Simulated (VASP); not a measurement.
# HoHgF4 (P4/mmm) in VASP: further runs

The runs below take HoHgF4 through relaxation of cell and atoms, single point, with PBE.

All numbers are computed with VASP 6.6.1; they aren't measurements. Logs are shortened: lines on timing, memory, paths and dates and some standing lists are left out, and cuts for length are marked.

**1. The cell of the first run**

It takes space group P4/mmm (No. 123, tetragonal). The conventional cell has a = 3.303 Å, b = 3.303 Å, c = 7.511 Å, α = 90.00°, β = 90.00°, γ = 90.00°. Ho (site symmetry 4/mmm) has 10 F at 2.16 to 2.57 Å within 2.9 Å. Hg (site symmetry 4/mmm) has 10 F at 2.69 to 2.83 Å and 4 Hg at 3.30 Å within 3.5 Å. Within 2.9 Å of F (site symmetry 4mm) lie 1 Ho at 2.16 Å and 4 F at 2.58 Å and 4 Hg at 2.83 Å. Within 2.8 Å of F (site symmetry 4mm) lie 5 F at 2.13 to 2.58 Å and 4 Ho at 2.57 Å and 1 Hg at 2.69 Å.

The cell was generated, and may not be a known phase.

**2. Relaxation of cell and atoms, PBE**

Input file INCAR:

```
SYSTEM = HoHgF4
PREC     = Accurate       ! precision mode
ENCUT    = 600            ! plane-wave cutoff, eV
EDIFF    = 1E-7           ! SCF threshold, eV
ISMEAR   = 0              ! smearing method
SIGMA    = 0.1            ! smearing width, eV
LREAL    = .False.        ! projectors in reciprocal space
LASPH    = .True.         ! aspherical terms in the spheres
NELM     = 200            ! most SCF steps
ALGO     = Normal         ! electronic algorithm
ISIF     = 3              ! what is computed and relaxed
LWAVE    = .False.        ! write WAVECAR
LCHARG   = .False.        ! write CHGCAR
GGA      = PE             ! functional
IBRION   = 2              ! ionic algorithm
NSW      = 90             ! ionic steps
EDIFFG   = -0.04          ! ionic threshold
GGA_COMPAT= .False.      
NELMIN   = 4            
LMAXMIX  = 6              ! l up to which the mixer works
```

Input file KPOINTS:

```
Automatic mesh
0
Gamma
  6 6 2
  0 0 0
```

Input file POSCAR:

```
HoHgF4
1.0
    3.3031920831      0.0000000000      0.0000000000
    0.0000000000      3.3031920831      0.0000000000
    0.0000000000      0.0000000000      7.5109210497
Ho Hg F
1 1 4
Direct
    0.0000000000      0.0000000000      0.0000000000
    0.5000000000      0.5000000000      0.5000000000
    0.0000000000      0.0000000000      0.7125080748
    0.5000000000      0.5000000000      0.1416552316
    0.5000000000      0.5000000000      0.8583447684
    0.0000000000      0.0000000000      0.2874919252
```

Potentials or basis: VASP PAW PBE potentials, release 64 (Ho_3, Hg, F), 4f in core.

Command:

```bash
$ cat potpaw_PBE.64/Ho_3/POTCAR potpaw_PBE.64/Hg/POTCAR potpaw_PBE.64/F/POTCAR > POTCAR
$ mpirun -np 1 vasp_std > vasp.out
```

OUTCAR:

```text
SYSTEM = HoHgF4
   PREC = Accurate
   ENCUT = 600
   EDIFF = 1E-7
   ISMEAR = 0
   LREAL = .False.
   LASPH = .True.
   NELM = 200
   ISIF = 3
   GGA = PE
   IBRION = 2
   NSW = 90
   EDIFFG = -0.04
   NELMIN = 4

 ion  position               nearest neighbor table
   1  0.000  0.000  0.000-   3 2.16   6 2.16   5 2.57   4 2.57   4 2.57   5 2.57   4 2.57   5 2.57
                             4 2.57   5 2.57
   2  0.500  0.500  0.500-   4 2.69   5 2.69   3 2.83   6 2.83   3 2.83   6 2.83   3 2.83   6 2.83
                             3 2.83   6 2.83
   3  0.000  0.000  0.713-   1 2.16   2 2.83   2 2.83   2 2.83   2 2.83
   4  0.500  0.500  0.142-   1 2.57   1 2.57   1 2.57   1 2.57   2 2.69
   5  0.500  0.500  0.858-   1 2.57   1 2.57   1 2.57   1 2.57   2 2.69
   6  0.000  0.000  0.287-   1 2.16   2 2.83   2 2.83   2 2.83   2 2.83

  LATTYP: Found a simple tetragonal cell.
 ALAT       =     3.3031920831
 C/A-ratio  =     2.2738372038

  Lattice vectors:

 A1 = (   3.3031920831,   0.0000000000,   0.0000000000)
 A2 = (   0.0000000000,   3.3031920831,   0.0000000000)
 A3 = (   0.0000000000,   0.0000000000,   7.5109210497)

Analysis of symmetry for initial positions (statically):
=====================================================================
 Subroutine PRICEL returns:
 Original cell was already a primitive cell.

 Routine SETGRP: Setting up the symmetry group for a
 simple tetragonal supercell.

 Subroutine GETGRP returns: Found 16 space group operations
 (whereof 16 operations were pure point group operations)
 out of a pool of 16 trial point group operations.

The static configuration has the point symmetry D_4h.

Analysis of symmetry for dynamics (positions and initial velocities):
=====================================================================
 Subroutine PRICEL returns:
 Original cell was already a primitive cell.

 Routine SETGRP: Setting up the symmetry group for a
 simple tetragonal supercell.

 Subroutine GETGRP returns: Found 16 space group operations
 (whereof 16 operations were pure point group operations)
 out of a pool of 16 trial point group operations.

The dynamic configuration has the point symmetry D_4h.

 Subroutine INISYM returns: Found 16 space group operations
 (whereof 16 operations are pure point group operations),
 and found     1 'primitive' translations

----------------------------------------------------------------------------------------

                                     Primitive cell

  volume of cell :      81.9522

  direct lattice vectors                    reciprocal lattice vectors
     3.303192083  0.000000000  0.000000000     0.302737466  0.000000000  0.000000000
     0.000000000  3.303192083  0.000000000     0.000000000  0.302737466  0.000000000
     0.000000000  0.000000000  7.510921050     0.000000000  0.000000000  0.133139464

  length of vectors
     3.303192083  3.303192083  7.510921050     0.302737466  0.302737466  0.133139464

  position of ions in fractional coordinates (direct lattice)
     0.000000000  0.000000000  0.000000000
     0.500000000  0.500000000  0.500000000
     0.000000000  0.000000000  0.712508075
     0.500000000  0.500000000  0.141655232
     0.500000000  0.500000000  0.858344768
     0.000000000  0.000000000  0.287491925

  ion indices of the primitive-cell ions
   primitive index   ion index
                 1           1
                 2           2
                 3           3
                 4           4
                 5           5
                 6           6

----------------------------------------------------------------------------------------

 KPOINTS: Automatic mesh

Automatic generation of k-mesh.
 Grid dimensions read from file:
 generate k-points for:    6    6    2

 Generating k-lattice:

  Cartesian coordinates                     Fractional coordinates (reciprocal lattice)
     0.050456244  0.000000000  0.000000000     0.166666667  0.000000000  0.000000000
     0.000000000  0.050456244  0.000000000     0.000000000  0.166666667  0.000000000
     0.000000000  0.000000000  0.066569732     0.000000000  0.000000000  0.500000000

  Length of vectors
     0.050456244  0.050456244  0.066569732

  Shift w.r.t. Gamma in fractional coordinates (k-lattice)
     0.000000000  0.000000000  0.000000000

 Subroutine IBZKPT returns following result:
 ===========================================

 Found     20 irreducible k-points:

 Following reciprocal coordinates:
            Coordinates               Weight
  0.000000  0.000000  0.000000      1.000000
  0.166667  0.000000  0.000000      4.000000
  0.333333  0.000000  0.000000      4.000000
  0.500000  0.000000  0.000000      2.000000
  0.166667  0.166667  0.000000      4.000000
  0.333333  0.166667  0.000000      8.000000
[... 12 lines left out ...]
  0.500000  0.333333  0.500000      4.000000
  0.500000  0.500000  0.500000      1.000000
   k-points           NKPTS =     20   k-points in BZ     NKDIM =     20   number of bands    NBANDS=     29
   number of dos      NEDOS =    301   number of ions     NIONS =      6
   total plane-waves  NPLWV =  47040
   dimension x,y,z NGX =    28 NGY =   28 NGZ =   60
   dimension x,y,z NGXF=    56 NGYF=   56 NGZF=  120
   ions per type =               1   1   4
   NGX,Y,Z   is equivalent  to a cutoff of  14.09, 14.09, 13.28 a.u.
   NGXF,Y,Z  is equivalent  to a cutoff of  28.18, 28.18, 26.56 a.u.
 SYSTEM =  HoHgF4
   PREC   = accura    normal or accurate (medium, high low for compatibility)
   ISTART =      0    job   : 0-new  1-cont  2-samecut
   ICHARG =      2    charge: 1-file 2-atom 10-const
   ISPIN  =      1    spin polarized calculation?
   LNONCOLLINEAR =      F non collinear calculations
   LSORBIT =      F    spin-orbit coupling
   LASPH  =      T    aspherical Exc in radial PAW
   ENCUT  =  600.0 eV  44.10 Ry    6.64 a.u.   6.60  6.60 15.00*2*pi/ulx,y,z
   NELM   =    200;   NELMIN=  4; NELMDL= -5     # of ELM steps
   EDIFF  = 0.1E-06   stopping-criterion for ELM
   LREAL  =      F    real-space projection
   EDIFFG = -.4E-01   stopping-criterion for IOM
   NSW    =     90    number of steps for IOM
   IBRION =      2    ionic relax: 0-MD 1-quasi-New 2-CG
   NFREE  =      1    steps in history (QN), initial steepest desc. (CG)
   ISIF   =      3    stress and relaxation
   ISYM   =      2    0-nonsym 1-usesym 2-fastsym
   POTIM  = 0.5000    time-step for ionic-motion
   TEBEG  =    0.0;   TEEND  =   0.0 temperature during run
   PSTRESS=    0.0 pullay stress
   NELECT =      49.0000    total number of electrons
   NUPDOWN=      -1.0000    fix difference up-down
   EMIN   =  10.00;   EMAX   =-10.00  energy-range for DOS
   EFERMI =   0.00;   METHOD = LEGACY
   ISMEAR =     0;   SIGMA  =   0.10  broadening in eV -4-tet -1-fermi 0-gaus
   EFERMI_NEDOS =   21; number of points for ismear=-14 and -15
   IALGO  =     38    algorithm
   IMIX   =      4    mixing-type and parameters
     AMIX     =   0.40;   BMIX     =  1.00
     AMIX_MAG =   1.60;   BMIX_MAG =  1.00
  volume/ion in A,a.u.               =      13.66        92.17
  Fermi-wavevector in a.u.,A,eV,Ry     =   1.379177  2.606266 25.880027  1.902128
  Thomas-Fermi vector in A             =   2.504170
   LORBIT       =      0    0 simple, 1 ext, 2 COOP (PROOUT), +10 PAW based schemes
   GGA     = PE    functional components
   LHFCALC =     F    Hartree Fock is set to
   AEXX    =    0.0000 exact exchange contribution
   IVDW    =     0    specifies the selected vdW correction
   LEPSILON=     F    determine dielectric tensor
   LRPA    =     F    only Hartree local field effects (RPA)
 conjugate gradient relaxation of ions
 non-spin polarized calculation
 Gauss-broadening in eV      SIGMA  =   0.10
  energy-cutoff  :      600.00
  volume of cell :       81.95
 maximum number of plane-waves:      2782
 NGX is ok and might be reduce to    28

--------------------------------------- Ionic step        1  -------------------------------------------

 number of electron      49.0000032 magnetization

 Free energy of the ion-electron system (eV)
  ---------------------------------------------------
  ext. energy  EPLUGINS =         0.00000000
  ---------------------------------------------------
  free energy    TOTEN  =       -26.82892762 eV

  energy without entropy =      -26.82212058  energy(sigma->0) =      -26.82552410

------------------------ aborting loop because EDIFF is reached ----------------------------------------

  FORCE on cell =-STRESS in cart. coord.  units (eV):
  Direction    XX          YY          ZZ          XY          YZ          ZX
  --------------------------------------------------------------------------------------
  -------------------------------------------------------------------------------------
  Total        0.1153150      0.1153150      0.5957196      0.0000000      0.0000000      0.0000000
  in kB        2.2544235      2.2544235     11.6463968      0.0000000      0.0000000      0.0000000
  external PRESSURE =       5.3850813 kB  Pullay stress =       0.0000000 kB
[... 185 lines left out ...]
  energy  without entropy=      -26.8260386170  energy(sigma->0) =      -26.82950973

--------------------------------------- Ionic step        6  -------------------------------------------

 number of electron      49.0000037 magnetization

 Free energy of the ion-electron system (eV)
  ---------------------------------------------------
  ext. energy  EPLUGINS =         0.00000000
  ---------------------------------------------------
  free energy    TOTEN  =       -26.83372343 eV

  energy without entropy =      -26.82669727  energy(sigma->0) =      -26.83021035

 E-fermi :   2.0575     XC(G=0): -10.6331

 val. band max:        2.0048582879   @ k =   0.3333   0.0000   0.5000
 cond. band min:       2.1324549553   @ k =   0.3333   0.1667   0.5000
 fundamental gap:      0.1275966674
 Fermi energy:         2.0574698643

 k-point     1 :       0.0000    0.0000    0.0000
  band No.  band energies     occupation
      1     -23.0960      2.00000
      2     -22.3501      2.00000
      3     -22.3501      2.00000
      4     -22.0061      2.00000
      5     -20.5782      2.00000
      6     -19.9259      2.00000
[... 662 lines left out ...]
  FREE ENERGIE OF THE ION-ELECTRON SYSTEM (eV)
  ---------------------------------------------------
  free  energy   TOTEN  =       -26.8337234310 eV

  energy  without entropy=      -26.8266972727  energy(sigma->0) =      -26.83021035

 reached required accuracy - stopping structural energy minimisation
```

It took 4.2 min on 1 thread of Intel Xeon Platinum 8488C (Sapphire Rapids), shared host; peak memory 0.24 GiB.

What came out:

| Quantity | Value |
| --- | --- |
| Free energy | -26.8337 eV |
| Relaxed volume | 13.76 Å³/atom |
| Relaxed cell | a = 3.298 Å, b = 3.298 Å, c = 7.592 Å, α = 90.00°, β = 90.00°, γ = 90.00° |
| Space group after relaxing (to 0.1 Å) | P4/mmm (No. 123) |
| Energy gained by relaxing | 0.8 meV/atom |
| Ionic steps | 6 |
| Pressure after relaxing | 0.0 GPa |
| Largest force after relaxing | 0.040 eV/Å |
| Band gap on the k mesh | zero (an odd number of electrons rules out a gap without spin polarisation) |

Forces on the atoms (eV/Å):
```
Ho   0.000  0.000  0.000
Hg   0.000  0.000  0.000
F    0.000  0.000 -0.014
F    0.000  0.000  0.040
F    0.000  0.000 -0.040
F    0.000  0.000  0.014
```

Step by step:
| step | energy change (eV) | largest force (eV/Å) | pressure (GPa) | volume (Å³) |
| --- | --- | --- | --- | --- |
| 1 | 0.0000 | 0.0807 | 0.54 | 81.95 |
| 2 | -0.0024 | 0.0983 | -0.17 | 82.50 |
| 3 | -0.0025 | 0.1064 | -0.27 | 82.59 |
| 4 | -0.0040 | 0.0484 | 0.03 | 82.59 |
| 5 | -0.0041 | 0.0868 | 0.00 | 82.59 |
| 6 | -0.0048 | 0.0397 | -0.04 | 82.58 |

Final structure:
```
Ho Hg F
1.0
     3.29817    0.00000    0.00000
     0.00000    3.29817    0.00000
     0.00000    0.00000    7.59182
Ho Hg F
1 1 4
Cartesian
  0.0000 0.0000 7.5918
  1.6491 1.6491 3.7959
  0.0000 0.0000 5.4279
  1.6491 1.6491 1.0605
  1.6491 1.6491 6.5313
  3.2982 0.0000 2.1639
```

Levels at points of the mesh, in eV from the Fermi level:
```
           k point  band 21  band 22  band 23  band 24  band 25  band 26  band 27  band 28
(0.00, 0.00, 0.00)    -2.81    -2.81    -2.50    -2.50    -1.65    -0.29     2.27     5.25
(0.50, 0.00, 0.00)    -3.06    -2.79    -2.74    -2.71     0.49     2.14     3.60     3.65
(0.50, 0.50, 0.00)    -3.22    -3.08    -2.49    -2.49     1.71     4.21     5.09     5.09
(0.00, 0.00, 0.50)    -2.71    -2.71    -2.56    -2.56    -0.76    -0.29     1.96     5.25
(0.50, 0.00, 0.50)    -3.38    -2.88    -2.88    -2.60     0.45     2.21     3.69     3.97
(0.50, 0.50, 0.50)    -2.94    -2.91    -2.63    -2.63     1.96     4.00     4.64     4.64
```

Caveat: the k points lie up to 0.41 Å⁻¹ apart in the final cell, too coarse for converged energies and pressures of a metal; spin-orbit coupling is left out, which moves the levels of the heavy elements; the 4f electrons are frozen in the core, so they carry no moment and show no levels; an odd number of electrons without spin polarisation forces a metal; a magnetic or distorted state may lie lower; the run has no spin polarisation.

[end of part 1 of 2]

The gap in the log of VASP goes by the Fermi energy; the results here count the filled bands.